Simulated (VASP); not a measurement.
# Mn (Pm-3m) in VASP: a series of runs

Mn is run at these levels: PBE; tasks: single point.

Program: VASP 6.6.1. These are calculated values, not measurements. Logs are shortened: lines on timing, memory, paths and dates and some standing lists are left out, and cuts for length are marked.

### Step 1. The cell of the first run

It takes space group Pm-3m (No. 221, cubic). Conventional cell: a = 2.241 Å, b = 2.241 Å, c = 2.241 Å, α = 90.00°, β = 90.00°, γ = 90.00°. Within 3.0 Å of Mn (site symmetry m-3m) lie 6 Mn at 2.24 Å.

### Step 2. Single point, PBE, collinear spin, ferromagnetic start (volume scaled by 0.9405)

INCAR reads:

```
SYSTEM = Mn
  PREC = Accurate
  ENCUT = 520
  EDIFF = 1E-6
  ISMEAR = -1
  SIGMA = 0.05
  LREAL = .FALSE.
  LASPH = .TRUE.
  NELM = 150
  ALGO = Normal
  ISIF = 2
  LWAVE = .FALSE.
  LCHARG = .TRUE.
  ISPIN = 2
  MAGMOM = 4
  LORBIT = 11
  LMAXMIX = 4
  GGA = PE
  LELF = .TRUE.
  LVHAR = .TRUE.
  NBANDS = 16
```

KPOINTS reads:

```
Automatic mesh
0
G
  14 14 14
  0 0 0
```

POSCAR reads:

```
Mn
1.0
    2.2413794298      0.0000000000      0.0000000000
    0.0000000000      2.2413794298      0.0000000000
    0.0000000000      0.0000000000      2.2413794298
Mn
1
Direct
    0.0000000000      0.0000000000      0.0000000000
```

Potentials or basis: VASP PAW PBE potentials, release 64 (Mn_pv).

The run is started by

```
$ cat potpaw_PBE.64/Mn_pv/POTCAR > POTCAR
$ mpirun -np 1 vasp_std > vasp.out
```

OUTCAR:

```text
SYSTEM = Mn
   PREC = Accurate
   ENCUT = 520
   EDIFF = 1E-6
   ISMEAR = -1
   LREAL = .FALSE.
   LASPH = .TRUE.
   NELM = 150
   ISIF = 2
   ISPIN = 2
   LORBIT = 11
   GGA = PE

 ion  position               nearest neighbor table
   1  0.000  0.000  0.000-

  LATTYP: Found a simple cubic cell.
 ALAT       =     2.2413794298

  Lattice vectors:

 A1 = (   2.2413794298,   0.0000000000,   0.0000000000)
 A2 = (   0.0000000000,   2.2413794298,   0.0000000000)
 A3 = (   0.0000000000,   0.0000000000,   2.2413794298)

Analysis of symmetry for initial positions (statically):
=====================================================================
 Subroutine PRICEL returns:
 Original cell was already a primitive cell.

 Routine SETGRP: Setting up the symmetry group for a
 simple cubic supercell.

 Subroutine GETGRP returns: Found 48 space group operations
[... 9 lines left out ...]

 Routine SETGRP: Setting up the symmetry group for a
 simple cubic supercell.

 Subroutine GETGRP returns: Found 48 space group operations
 (whereof 48 operations were pure point group operations)
 out of a pool of 48 trial point group operations.

The dynamic configuration has the point symmetry O_h .

Analysis of structural, dynamic, and magnetic symmetry:
=====================================================================
 Subroutine PRICEL returns:
 Original cell was already a primitive cell.

 Routine SETGRP: Setting up the symmetry group for a
 simple cubic supercell.

 Subroutine GETGRP returns: Found 48 space group operations
 (whereof 48 operations were pure point group operations)
 out of a pool of 48 trial point group operations.

The overall configuration has the point symmetry O_h .

 Subroutine INISYM returns: Found 48 space group operations
[... 5 lines left out ...]
                                     Primitive cell

  volume of cell :      11.2602

  direct lattice vectors                    reciprocal lattice vectors
     2.241379430  0.000000000  0.000000000     0.446153822  0.000000000  0.000000000
     0.000000000  2.241379430  0.000000000     0.000000000  0.446153822  0.000000000
     0.000000000  0.000000000  2.241379430     0.000000000  0.000000000  0.446153822

  length of vectors
     2.241379430  2.241379430  2.241379430     0.446153822  0.446153822  0.446153822

  position of ions in fractional coordinates (direct lattice)
     0.000000000  0.000000000  0.000000000

  ion indices of the primitive-cell ions
   primitive index   ion index
                 1           1

----------------------------------------------------------------------------------------

 KPOINTS: Automatic mesh

Automatic generation of k-mesh.
 Grid dimensions read from file:
 generate k-points for:   14   14   14

 Generating k-lattice:

  Cartesian coordinates                     Fractional coordinates (reciprocal lattice)
     0.031868130  0.000000000  0.000000000     0.071428571  0.000000000  0.000000000
     0.000000000  0.031868130  0.000000000     0.000000000  0.071428571  0.000000000
     0.000000000  0.000000000  0.031868130     0.000000000  0.000000000  0.071428571

  Length of vectors
     0.031868130  0.031868130  0.031868130

  Shift w.r.t. Gamma in fractional coordinates (k-lattice)
     0.000000000  0.000000000  0.000000000

 Subroutine IBZKPT returns following result:
 ===========================================

 Found    120 irreducible k-points:

 Following reciprocal coordinates:
            Coordinates               Weight
  0.000000  0.000000  0.000000      1.000000
  0.071429  0.000000  0.000000      6.000000
  0.142857  0.000000  0.000000      6.000000
  0.214286  0.000000  0.000000      6.000000
  0.285714  0.000000  0.000000      6.000000
  0.357143  0.000000  0.000000      6.000000
[... 16 lines left out ...]
  0.285714  0.214286  0.000000     24.000000
  0.357143  0.214286  0.000000     24.000000
 [... further k-points ...]
   k-points           NKPTS =    120   k-points in BZ     NKDIM =    120   number of bands    NBANDS=     16
   number of dos      NEDOS =    301   number of ions     NIONS =      1
   total plane-waves  NPLWV =   5832
   dimension x,y,z NGX =    18 NGY =   18 NGZ =   18
   dimension x,y,z NGXF=    36 NGYF=   36 NGZF=   36
   ions per type =               1
   NGX,Y,Z   is equivalent  to a cutoff of  13.35, 13.35, 13.35 a.u.
   NGXF,Y,Z  is equivalent  to a cutoff of  26.70, 26.70, 26.70 a.u.
 SYSTEM =  Mn
   PREC   = accura    normal or accurate (medium, high low for compatibility)
   ISTART =      0    job   : 0-new  1-cont  2-samecut
   ICHARG =      2    charge: 1-file 2-atom 10-const
   ISPIN  =      2    spin polarized calculation?
   LNONCOLLINEAR =      F non collinear calculations
   LSORBIT =      F    spin-orbit coupling
   LASPH  =      T    aspherical Exc in radial PAW
   ENCUT  =  520.0 eV  38.22 Ry    6.18 a.u.   4.17  4.17  4.17*2*pi/ulx,y,z
   NELM   =    150;   NELMIN=  2; NELMDL= -5     # of ELM steps
[... 102 lines left out ...]
     15      41.7977      0.00000
     16      47.8362      0.00000
[... 324 lines left out ...]
 k-point    22 :       0.2143    0.2143    0.0000
  band No.  band energies     occupation
      1     -38.0275      1.00000
      2     -37.9958      1.00000
      3     -37.5792      1.00000
      4       4.5974      1.00000
      5       7.0389      1.00000
      6       7.9559      1.00000
[... 8 lines left out ...]
     15      41.7656      0.00000
     16      45.7209      0.00000

 k-point    23 :       0.2857    0.2143    0.0000
  band No.  band energies     occupation
      1     -38.2352      1.00000
      2     -37.9851      1.00000
      3     -37.5594      1.00000
      4       5.2784      1.00000
      5       7.1631      1.00000
      6       8.4752      1.00000
[... 8 lines left out ...]
     15      41.7438      0.00000
     16      46.2779      0.00000

 k-point    24 :       0.3571    0.2143    0.0000
  band No.  band energies     occupation
      1     -38.4320      1.00000
      2     -37.9626      1.00000
      3     -37.5414      1.00000
      4       5.8997      1.00000
      5       7.1966      1.00000
      6       8.6572      1.00000
[... 8 lines left out ...]
     15      41.7281      0.00000
     16      45.4687      0.00000

 [... further k-points ...]

 spin component 2

 k-point     1 :       0.0000    0.0000    0.0000
  band No.  band energies     occupation
      1     -37.2848      1.00000
      2     -37.2848      1.00000
      3     -37.2848      1.00000
      4       1.9936      1.00000
      5       6.3638      1.00000
      6       6.3638      1.00000
[... 8 lines left out ...]
     15      40.1052      0.00000
     16      43.1931      0.00000

 k-point     2 :       0.0714    0.0000    0.0000
  band No.  band energies     occupation
      1     -37.3380      1.00000
      2     -37.2802      1.00000
      3     -37.2802      1.00000
      4       2.1685      1.00000
      5       6.4000      1.00000
      6       6.4861      1.00000
[... 8 lines left out ...]
     15      40.7885      0.00000
     16      43.4200      0.00000

 k-point     3 :       0.1429    0.0000    0.0000
  band No.  band energies     occupation
      1     -37.4860      1.00000
      2     -37.2675      1.00000
      3     -37.2675      1.00000
      4       2.6722      1.00000
      5       6.5030      1.00000
      6       6.8392      1.00000
[... 8 lines left out ...]
     15      42.0236      0.00000
     16      45.0812      0.00000

 k-point     4 :       0.2143    0.0000    0.0000
  band No.  band energies     occupation
      1     -37.6969      1.00000
      2     -37.2491      1.00000
      3     -37.2491      1.00000
      4       3.4448      1.00000
      5       6.6550      1.00000
      6       7.3767      1.00000
[... 8 lines left out ...]
     15      42.2951      0.00000
     16      47.9216      0.00000
[... 324 lines left out ...]
 k-point    22 :       0.2143    0.2143    0.0000
  band No.  band energies     occupation
      1     -37.6681      1.00000
      2     -37.6357      1.00000
      3     -37.2143      1.00000
      4       4.6699      1.00000
      5       7.2114      1.00000
      6       8.1246      1.00000
[... 8 lines left out ...]
     15      42.2588      0.00000
     16      45.7850      0.00000

 k-point    23 :       0.2857    0.2143    0.0000
  band No.  band energies     occupation
      1     -37.8781      1.00000
      2     -37.6250      1.00000
      3     -37.1943      1.00000
      4       5.3732      1.00000
      5       7.3469      1.00000
      6       8.6520      1.00000
[... 8 lines left out ...]
     15      42.2604      0.00000
     16      46.3316      0.00000

 k-point    24 :       0.3571    0.2143    0.0000
  band No.  band energies     occupation
      1     -38.0772      1.00000
      2     -37.6023      1.00000
      3     -37.1762      1.00000
      4       6.0325      1.00000
      5       7.3908      1.00000
      6       8.8434      1.00000
[... 8 lines left out ...]
     15      42.2440      0.00000
     16      45.5257      0.00000

 [... further k-points ...]
[... 5 lines left out ...]
  --------------------------------------------------------------------------------------
  -------------------------------------------------------------------------------------
  Total        1.0113147      1.0113147      1.0113147      0.0000000     -0.0000000      0.0000000
  in kB      143.8966727    143.8966727    143.8966727      0.0000000     -0.0000000      0.0000000
  external PRESSURE =     143.8966727 kB  Pullay stress =       0.0000000 kB

 VOLUME and BASIS-vectors are now :
 -----------------------------------------------------------------------------
  energy-cutoff  :      520.00
  volume of cell :       11.26
      direct lattice vectors                 reciprocal lattice vectors
     2.241379430  0.000000000  0.000000000     0.446153822  0.000000000  0.000000000
     0.000000000  2.241379430  0.000000000     0.000000000  0.446153822  0.000000000
     0.000000000  0.000000000  2.241379430     0.000000000  0.000000000  0.446153822

 POSITION                                       TOTAL-FORCE (eV/Angst)
 -----------------------------------------------------------------------------------
      0.00000      0.00000      0.00000         0.000000      0.000000      0.000000
 -----------------------------------------------------------------------------------
    total drift:                               -0.000000      0.000000      0.000000

  FREE ENERGIE OF THE ION-ELECTRON SYSTEM (eV)
  ---------------------------------------------------
  free  energy   TOTEN  =        -8.0406859779 eV

  energy  without entropy=       -8.0280951695  energy(sigma->0) =       -8.03439057

 total charge

# of ion       s       p       d       tot
------------------------------------------
    1        0.440   6.341   5.325  12.106

 magnetization (x)

# of ion       s       p       d       tot
------------------------------------------
    1       -0.001  -0.003   0.329   0.325
```

Wall time 25 s (1 thread of Intel Xeon 6975P-C (Granite Rapids), shared host); peak memory 0.14 GiB.

What came out:

- Free energy: -8.0407 eV
- Pressure: 14.4 GPa
- Net moment: 0.33 μB per cell
- Site moments: Mn +0.33 μB
- Valence electrons inside the program's atomic spheres: Mn 12.11

Levels at points of the mesh, in eV from the Fermi level:
Spin up:
| k point | band 5 | band 6 | band 7 | band 8 | band 9 | band 10 |
| --- | --- | --- | --- | --- | --- | --- |
| (0.00, 0.00, 0.00) | -4.02 | -4.02 | 1.58 | 1.58 | 1.58 | 21.04 |
| (0.50, 0.00, 0.00) | -3.25 | -1.11 | -0.38 | -0.38 | 1.75 | 7.03 |
| (0.50, 0.50, 0.00) | -2.47 | 0.04 | 0.04 | 2.99 | 6.34 | 6.34 |
| (0.50, 0.50, 0.50) | -3.81 | -3.81 | 3.10 | 3.10 | 12.04 | 14.84 |
Spin down:
```
           k point  band 3  band 4  band 5  band 6  band 7  band 8  band 9  band 10
(0.00, 0.00, 0.00)  -47.51   -8.23   -3.86   -3.86    2.02    2.02    2.02    21.15
(0.50, 0.00, 0.00)  -47.42   -3.70   -3.08   -1.07    0.03    0.03    2.20     7.21
(0.50, 0.50, 0.00)  -47.33   -5.19   -2.30    0.46    0.46    3.22    6.41     6.41
(0.50, 0.50, 0.50)  -48.26   -3.50   -3.50   -3.50    3.33    3.33   12.01    14.95
```

Caveat: the cell differs from its parent crystal (volume scaled by 0.9405); the moment fell far below its start of 4 μB, so a state of higher moment may lie lower in energy.

### Step 3. Single point, PBE, collinear spin, ferromagnetic start (volume scaled by 0.98)

INCAR reads:

```
SYSTEM = Mn
PREC = Accurate
ENCUT = 520
EDIFF = 1E-6
ISMEAR = -1
SIGMA = 0.05
LREAL = .FALSE.
LASPH = .TRUE.
NELM = 150
ALGO = Normal
ISIF = 2
LWAVE = .FALSE.
LCHARG = .TRUE.
ISPIN = 2
MAGMOM = 4
LORBIT = 11
LMAXMIX = 4
GGA = PE
LELF = .TRUE.
LVHAR = .TRUE.
NBANDS = 16
```

KPOINTS reads:

```
regular mesh
0
G
  14 14 14
  0 0 0
```

POSCAR reads:

```
Mn
1.0
    2.2723286307      0.0000000000      0.0000000000
    0.0000000000      2.2723286307      0.0000000000
    0.0000000000      0.0000000000      2.2723286307
Mn
1
Direct
    0.0000000000      0.0000000000      0.0000000000
```

Potentials or basis: VASP PAW PBE potentials, release 64 (Mn_pv).

The run is started by

```
$ cat potpaw_PBE.64/Mn_pv/POTCAR > POTCAR
$ mpirun -np 1 vasp_std > vasp.out
```

It took 29 s on 1 thread of Intel Xeon 6975P-C (Granite Rapids), shared host; peak memory 0.14 GiB.

Results (log left out):

* Free energy: -8.0682 eV
* Pressure: 4.4 GPa
* Net moment: 0.43 μB per cell
* Site moments: Mn +0.43 μB
* Valence electrons inside the program's atomic spheres: Mn 12.03

Levels at points of the mesh, in eV from the Fermi level:
Spin up:
```csv
k point,band 3,band 4,band 5,band 6,band 7,band 8,band 9,band 10,band 11,band 12
"(0.00, 0.00, 0.00)",-47.94,-8.09,-3.83,-3.83,1.41,1.41,1.41,20.49,20.49,20.49
"(0.50, 0.00, 0.00)",-47.86,-3.73,-3.10,-1.07,-0.42,-0.42,1.58,6.65,22.55,27.03
"(0.50, 0.50, 0.00)",-47.78,-5.17,-2.39,-0.03,-0.03,2.80,6.11,6.11,12.75,15.71
"(0.50, 0.50, 0.50)",-48.59,-3.64,-3.64,-3.64,2.90,2.90,12.02,14.25,14.25,14.25
```
Spin down:
| k point | band 3 | band 4 | band 5 | band 6 | band 7 | band 8 | band 9 | band 10 |
| --- | --- | --- | --- | --- | --- | --- | --- | --- |
| (0.00, 0.00, 0.00) | -47.45 | -8.02 | -3.62 | -3.62 | 2.01 | 2.01 | 2.01 | 20.63 |
| (0.50, 0.00, 0.00) | -47.37 | -3.57 | -2.88 | -1.03 | 0.13 | 0.13 | 2.17 | 6.88 |
| (0.50, 0.50, 0.00) | -47.30 | -4.83 | -2.17 | 0.53 | 0.53 | 3.08 | 6.19 | 6.19 |
| (0.50, 0.50, 0.50) | -48.12 | -3.22 | -3.22 | -3.22 | 3.19 | 3.19 | 11.96 | 14.38 |

Caveat: the cell differs from its parent crystal (volume scaled by 0.98); the moment fell far below its start of 4 μB, so a state of higher moment may lie lower in energy.

### Step 4. Single point, PBE, collinear spin, ferromagnetic start

This run uses another cell than the first one, of 11.97 Å³/atom, 1.063 times its volume.

INCAR reads:

```
  ALGO = Normal
  EDIFF = 1E-7
  ENCUT = 520
  GGA = PE
  ISIF = 2
  ISMEAR = -1
  ISPIN = 2
  LASPH = T
  LCHARG = F
  LMAXMIX = 4
  LORBIT = 11
  LREAL = F
  LWAVE = F
  MAGMOM = 4
  NBANDS = 16
  NELM = 150
  PREC = Accurate
  SIGMA = 0.05
```

KPOINTS reads:

```
k-points
0
Gamma
  14 14 14
```

POSCAR reads:

```
Mn
1.0
    2.2876826683      0.0000000000      0.0000000000
    0.0000000000      2.2876826683      0.0000000000
    0.0000000000      0.0000000000      2.2876826683
Mn
1
Direct
    0.0000000000      0.0000000000      0.0000000000
```

The run is started by

```
$ cat potpaw_PBE.64/Mn_pv/POTCAR > POTCAR
$ mpirun -np 1 vasp_std > vasp.out
```

Run time: 28 s. Hardware: 1 thread of Intel Xeon 6975P-C (Granite Rapids), shared host; peak memory 0.15 GiB.

It converged, with:

| Property | Result |
| --- | --- |
| Free energy | -8.0717 eV |
| Pressure | 0.2 GPa |
| Net moment | 0.47 μB per cell |
| Site moments | Mn +0.47 μB |
| Valence electrons inside the program's atomic spheres | Mn 11.99 |

Levels at points of the mesh, in eV from the Fermi level:
Spin up:
```csv
k point,band 5,band 6,band 7,band 8,band 9,band 10
"(0.00, 0.00, 0.00)",-3.74,-3.74,1.34,1.34,1.34,20.23
"(0.50, 0.00, 0.00)",-3.03,-1.04,-0.43,-0.43,1.50,6.47
"(0.50, 0.50, 0.00)",-2.35,-0.06,-0.06,2.70,6.00,6.00
"(0.50, 0.50, 0.50)",-3.56,-3.56,2.80,2.80,12.00,13.96
```
Spin down:
| k point | band 2 | band 3 | band 4 | band 5 | band 6 | band 7 | band 8 | band 9 | band 10 | band 11 |
| --- | --- | --- | --- | --- | --- | --- | --- | --- | --- | --- |
| (0.00, 0.00, 0.00) | -47.43 | -47.43 | -7.92 | -3.51 | -3.51 | 1.99 | 1.99 | 1.99 | 20.38 | 20.38 |
| (0.50, 0.00, 0.00) | -47.36 | -47.36 | -3.51 | -2.79 | -1.01 | 0.17 | 0.17 | 2.16 | 6.72 | 22.40 |
| (0.50, 0.50, 0.00) | -48.17 | -47.29 | -4.67 | -2.11 | 0.56 | 0.56 | 3.02 | 6.09 | 6.09 | 12.80 |
| (0.50, 0.50, 0.50) | -48.06 | -48.06 | -3.09 | -3.09 | -3.09 | 3.12 | 3.12 | 11.94 | 14.10 | 14.10 |

Caveat: the moment fell far below its start of 4 μB, so a state of higher moment may lie lower in energy.

### Step 5. Single point, PBE, collinear spin, ferromagnetic start (volume scaled by 1.06)

INCAR reads:

```
  PREC = Accurate
  ENCUT = 520
  EDIFF = 1E-6
  ISMEAR = -1
  SIGMA = 0.05
  LREAL = False
  LASPH = True
  NELM = 150
  ALGO = Normal
  ISIF = 2
  LWAVE = False
  LCHARG = False
  ISPIN = 2
  MAGMOM = 4
  LORBIT = 11
  LMAXMIX = 4
  GGA = PE
  NBANDS = 16
```

KPOINTS reads:

```
Automatic mesh
0
Gamma
  14 14 14
```

POSCAR reads:

```
Mn
1.0
    2.3325505822      0.0000000000      0.0000000000
    0.0000000000      2.3325505822      0.0000000000
    0.0000000000      0.0000000000      2.3325505822
Mn
1
Direct
    0.0000000000      0.0000000000      0.0000000000
```

The run is started by

```
$ cat potpaw_PBE.64/Mn_pv/POTCAR > POTCAR
$ mpirun -np 1 vasp_std > vasp.out
```

Wall time 23 s (1 thread of Intel Xeon 6975P-C (Granite Rapids), shared host); peak memory 0.15 GiB.

It converged, with:

```yaml
Free_energy: -8.0486 eV
Pressure: -10.0 GPa
Net_moment: 0.57 μB per cell
Site_moments: Mn +0.57 μB
Valence_electrons_inside_the_program's_atomic_spheres: Mn 11.89
```

Levels at points of the mesh, in eV from the Fermi level:
Spin up:
```
           k point  band 5  band 6  band 7  band 8  band 9  band 10
(0.00, 0.00, 0.00)   -3.48   -3.48    1.15    1.15    1.15    19.50
(0.50, 0.00, 0.00)   -2.83   -0.97   -0.47   -0.47    1.29     5.98
(0.50, 0.50, 0.00)   -2.23   -0.13   -0.13    2.46    5.71     5.71
(0.50, 0.50, 0.50)   -3.33   -3.33    2.55    2.55   11.94    13.19
```
Spin down:
```tsv
k point	band 4	band 5	band 6	band 7	band 8	band 9
(0.00, 0.00, 0.00)	-7.63	-3.21	-3.21	1.95	1.95	1.95
(0.50, 0.00, 0.00)	-3.33	-2.54	-0.94	0.27	0.27	2.10
(0.50, 0.50, 0.00)	-4.22	-1.94	0.63	0.63	2.84	5.81
(0.50, 0.50, 0.50)	-2.75	-2.75	-2.75	2.93	2.93	11.85
```

Caveat: the cell differs from its parent crystal (volume scaled by 1.06); the moment fell far below its start of 4 μB, so a state of higher moment may lie lower in energy.

### Step 6. Overview

| cell | gap on the mesh (eV) | pressure (GPa) | moment (μB) |
| --- | --- | --- | --- |
| a = 2.241 Å, 1 atom | none | 14.4 | 0.33 |
| a = 2.272 Å, 1 atom | none | 4.4 | 0.43 |
| a = 2.288 Å, 1 atom | none | 0.2 | 0.47 |
| a = 2.333 Å, 1 atom | none | -10.0 | 0.57 |

Alike in all rows: task single point; level PBE; potentials or basis VASP PAW PBE potentials, release 64 (Mn_pv); spin collinear, ferromagnetic start; k mesh 14 × 14 × 14; cutoff (eV) 520; smearing fermi-dirac 0.05 eV.

Caveats: the moment fell far below its start of 4 μB, so a state of higher moment may lie lower in energy.

Absolute energies hang on the potentials; compare differences alone.
